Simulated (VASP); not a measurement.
The system is Yb.

```
Yb
1.0
     3.45400    0.00000    0.00000
     0.00000    3.45400    0.00000
     0.00000    0.00000    3.45400
Yb
1
Direct
  0.00000 0.00000 0.00000
```

This isn't the form of Yb at room conditions, which is fcc.

Base run:

| Item | Value |
| --- | --- |
| Program | VASP 6.6.1 |
| Functional | PBE |
| Potentials or basis | VASP PAW PBE potentials, release 64 (Yb) |
| Cutoff | 520 eV |
| k mesh | 10 × 10 × 10 |
| Occupations | fermi-dirac, width 0.05 eV |
| Spin | no spin polarisation |

Its results: band gap on the k mesh zero (bands 12 and 13 overlap by 0.79 eV); pressure -0.8 GPa.

Question: The run is repeated on the same cell with these changes: further incar settings from ALGO = Normal; EDIFF = 1e-08; NBANDS = 18 to ALGO = Normal; EDIFF = 1e-06; NBANDS = 18. What comes out?

Answer: Band gap on the k mesh zero (bands 12 and 13 overlap by 0.79 eV); pressure -0.4 GPa.

Caveats: spin-orbit coupling is left out, which moves the levels of the heavy elements.

Cost: of two timed runs behind this, the shorter took 5.2 min of wall time and the longer 5.5 min, on one MPI rank of Intel Xeon 8259CL. Of these: PBE single point, 5.2 min. Launch command: `mpirun -np 1 vasp_std > vasp.out`. The hosts were shared with other jobs.
